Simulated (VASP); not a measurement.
# Na (P6_3/mmc) in VASP: further runs, part 2 of 2

VASP 6.6.1.

### Step 5. Single point, LDA (37.49 Å³/atom)

This run uses another cell than the first one, of 37.49 Å³/atom.

Input file INCAR:

```
SYSTEM = Na
ALGO = Normal
EDIFF = 1E-6
ENCUT = 520
GGA = CA
ISIF = 2
ISMEAR = -1
LASPH = .TRUE.
LCHARG = .FALSE.
LREAL = .FALSE.
LWAVE = .FALSE.
NBANDS = 22
NELM = 60
PREC = Accurate
SIGMA = 0.1
```

Input file KPOINTS:

```
k-points
0
G
  11 11 3
  0 0 0
```

Input file POSCAR:

```
Na
1.0
    3.7645153812      0.0000000000      0.0000000000
   -1.8822576906      3.2601659530      0.0000000000
    0.0000000000      0.0000000000     12.2203096019
Na
4
Direct
    0.0000000000      0.0000000000      0.0000000000
    0.0000000000      0.0000000000      0.5000000000
    0.3333333333      0.6666666667      0.2500000000
    0.6666666667      0.3333333333      0.7500000000
```

Potentials or basis: VASP PAW LDA potentials, release 64 (Na_pv).

The run is started by

```sh
cat potpaw_LDA.64/Na_pv/POTCAR > POTCAR
mpirun -np 1 vasp_std > vasp.out
```

OUTCAR:

```text
SYSTEM = Na
   EDIFF = 1E-6
   ENCUT = 520
   GGA = CA
   ISIF = 2
   ISMEAR = -1
   LASPH = .TRUE.
   LREAL = .FALSE.
   NELM = 60
   PREC = Accurate

 ion  position               nearest neighbor table
   1  0.000  0.000  0.000-
   2  0.000  0.000  0.500-
   3  0.333  0.667  0.250-
   4  0.667  0.333  0.750-

  LATTYP: Found a hexagonal cell.
 ALAT       =     3.7645153812
 C/A-ratio  =     3.2461840010

  Lattice vectors:

 A1 = (   3.7645153812,   0.0000000000,   0.0000000000)
 A2 = (  -1.8822576906,   3.2601659530,   0.0000000000)
 A3 = (   0.0000000000,   0.0000000000,  12.2203096019)

Analysis of symmetry for initial positions (statically):
=====================================================================
 Subroutine PRICEL returns:
 Original cell was already a primitive cell.

 Routine SETGRP: Setting up the symmetry group for a
 hexagonal supercell.

[... 166 lines left out ...]
  ext. energy  EPLUGINS =         0.00000000
  ---------------------------------------------------
  free energy    TOTEN  =        -5.79536692 eV

  energy without entropy =       -5.72403413  energy(sigma->0) =       -5.75970052

 E-fermi :   0.1403     XC(G=0):  -6.6958

 val. band max:        0.1080814642   @ k =   0.2727   0.1818   0.0000
 cond. band min:       0.1421584589   @ k =   0.1818  -0.0000   0.3333
 fundamental gap:      0.0340769947
 Fermi energy:         0.1402878131

 k-point     1 :       0.0000    0.0000    0.0000
  band No.  band energies     occupation
      1     -24.8556      2.00000
      2     -24.8385      2.00000
      3     -24.8380      2.00000
      4     -24.8261      2.00000
      5     -24.8261      2.00000
      6     -24.8237      2.00000
[... 589 lines left out ...]
     21       6.4923      0.00000
     22       6.6407      0.00000

 [... further k-points ...]

------------------------ aborting loop because EDIFF is reached ----------------------------------------

  FORCE on cell =-STRESS in cart. coord.  units (eV):
  Direction    XX          YY          ZZ          XY          YZ          ZX
  --------------------------------------------------------------------------------------
  -------------------------------------------------------------------------------------
  Total       -0.8366026     -0.8366026     -0.6450253      0.0000000      0.0000000      0.0000000
  in kB       -8.9371451     -8.9371451     -6.8905890      0.0000000      0.0000000      0.0000000
  external PRESSURE =      -8.2549597 kB  Pullay stress =       0.0000000 kB

 VOLUME and BASIS-vectors are now :
 -----------------------------------------------------------------------------
  energy-cutoff  :      520.00
  volume of cell :      149.98
      direct lattice vectors                 reciprocal lattice vectors
     3.764515381  0.000000000  0.000000000     0.265638442  0.153366426  0.000000000
    -1.882257691  3.260165953  0.000000000     0.000000000  0.306732852  0.000000000
     0.000000000  0.000000000 12.220309602     0.000000000  0.000000000  0.081830987

 POSITION                                       TOTAL-FORCE (eV/Angst)
 -----------------------------------------------------------------------------------
      0.00000      0.00000      0.00000        -0.000000      0.000000     -0.000000
      0.00000      0.00000      6.11015        -0.000000      0.000000     -0.000000
     -0.00000      2.17344      3.05508        -0.000000      0.000000      0.000000
      1.88226      1.08672      9.16523         0.000000     -0.000000      0.000000
 -----------------------------------------------------------------------------------
    total drift:                                0.000000     -0.000000      0.000000

  FREE ENERGIE OF THE ION-ELECTRON SYSTEM (eV)
  ---------------------------------------------------
  free  energy   TOTEN  =        -5.7953669185 eV

  energy  without entropy=       -5.7240341252  energy(sigma->0) =       -5.75970052
```

OSZICAR:

```text
N       E                     dE             d eps       ncg     rms          rms(c)
DAV:   1     0.223749146994E+03    0.22375E+03   -0.14967E+04  1504   0.121E+03
DAV:   2     0.519106235174E+01   -0.21856E+03   -0.21459E+03  1456   0.341E+02
DAV:   3    -0.560775904050E+01   -0.10799E+02   -0.10704E+02  1684   0.978E+01
DAV:   4    -0.579646864338E+01   -0.18871E+00   -0.18856E+00  1588   0.126E+01
DAV:   5    -0.580110835939E+01   -0.46397E-02   -0.46396E-02  1692   0.213E+00    0.387E-01
DAV:   6    -0.579746827916E+01    0.36401E-02   -0.36885E-03  1848   0.686E-01    0.256E-01
DAV:   7    -0.579542562140E+01    0.20427E-02   -0.43825E-03  1672   0.665E-01    0.431E-02
DAV:   8    -0.579536702796E+01    0.58593E-04   -0.47596E-04  1684   0.334E-01    0.690E-03
DAV:   9    -0.579536691850E+01    0.10946E-06   -0.91887E-06  1644   0.402E-02
   1 F= -.57953669E+01 E0= -.57597005E+01  d E =-.713328E-01
```

Run time: 99 s. Hardware: 1 thread of Intel Xeon 8259CL, shared host; peak memory 0.24 GiB.

Results:

```yaml
Free_energy: -5.7954 eV
Pressure: -0.8 GPa
Band_gap_on_the_k_mesh: zero (bands 14 and 15 overlap by 3.38 eV)
```

### Step 6. Single point, LDA

Input file INCAR:

```
ALGO     = Normal         # electronic algorithm
EDIFF    = 1E-7           # SCF threshold, eV
ENCUT    = 520            # plane-wave cutoff, eV
ISIF     = 2              # what is computed and relaxed
ISMEAR   = -1             # smearing method
LASPH    = True           # aspherical terms in the spheres
LCHARG   = False          # write CHGCAR
LREAL    = False          # projectors in reciprocal space
LWAVE    = False          # write WAVECAR
NBANDS   = 22             # bands
NELM     = 60             # most SCF steps
PREC     = Accurate       # precision mode
SIGMA    = 0.1            # smearing width, eV
```

Input file KPOINTS:

```
k-points
0
Gamma
  13 13 4
```

Input file POSCAR:

```
Na
1.0
    3.6249587456      0.0000000000      0.0000000000
   -1.8124793728      3.1393063613      0.0000000000
    0.0000000000      0.0000000000     11.7672830842
Na
4
Direct
    0.0000000000      0.0000000000      0.0000000000
    0.0000000000      0.0000000000      0.5000000000
    0.3333333333      0.6666666667      0.2500000000
    0.6666666667      0.3333333333      0.7500000000
```

Potentials or basis: VASP PAW LDA potentials, release 64 (Na_pv).

The run is started by

```sh
cat potpaw_LDA.64/Na_pv/POTCAR > POTCAR
mpirun -np 1 vasp_std > vasp.out
```

Wall time 3.5 min (1 thread of Intel Xeon 8259CL, shared host); peak memory 0.27 GiB.

It converged, with:

| Item | Value |
| --- | --- |
| Free energy | -5.8446 eV |
| Pressure | 0.0 GPa |
| Band gap on the k mesh | zero (bands 14 and 15 overlap by 4.05 eV) |

Levels at points of the mesh, in eV from the Fermi level:
```csv
k point,band 12,band 13,band 14,band 15,band 16,band 17
"(0.00, 0.00, 0.00)",-24.87,-3.51,-2.40,-2.40,0.61,1.05
"(0.00, 0.00, 0.50)",-24.87,-3.23,-3.23,-1.04,-1.04,3.16
```

### Step 7. The runs side by side

| cell | k mesh | gap on the mesh (eV) | pressure (GPa) |
| --- | --- | --- | --- |
| a = 3.625, b = 3.625, c = 11.767 Å, angles 90.0, 90.0, 120.0°, 4 atoms | 11 × 11 × 3 | none | 0.0 |
| a = 3.673, b = 3.673, c = 11.922 Å, angles 90.0, 90.0, 120.0°, 4 atoms | 11 × 11 × 3 | none | -0.3 |
| a = 3.719, b = 3.719, c = 12.073 Å, angles 90.0, 90.0, 120.0°, 4 atoms | 11 × 11 × 3 | none | -0.6 |
| a = 3.765, b = 3.765, c = 12.220 Å, angles 90.0, 90.0, 120.0°, 4 atoms | 11 × 11 × 3 | none | -0.8 |
| a = 3.625, b = 3.625, c = 11.767 Å, angles 90.0, 90.0, 120.0°, 4 atoms | 13 × 13 × 4 | none | 0.0 |

Alike in all rows: task single point; level LDA; potentials or basis VASP PAW LDA potentials, release 64 (Na_pv); no spin polarisation; cutoff (eV) 520; smearing fermi-dirac 0.1 eV.

Total energies depend on the potentials used, so only differences within one code and one set of settings carry meaning.

The gap in the log of VASP goes by the Fermi energy; the results here count the filled bands.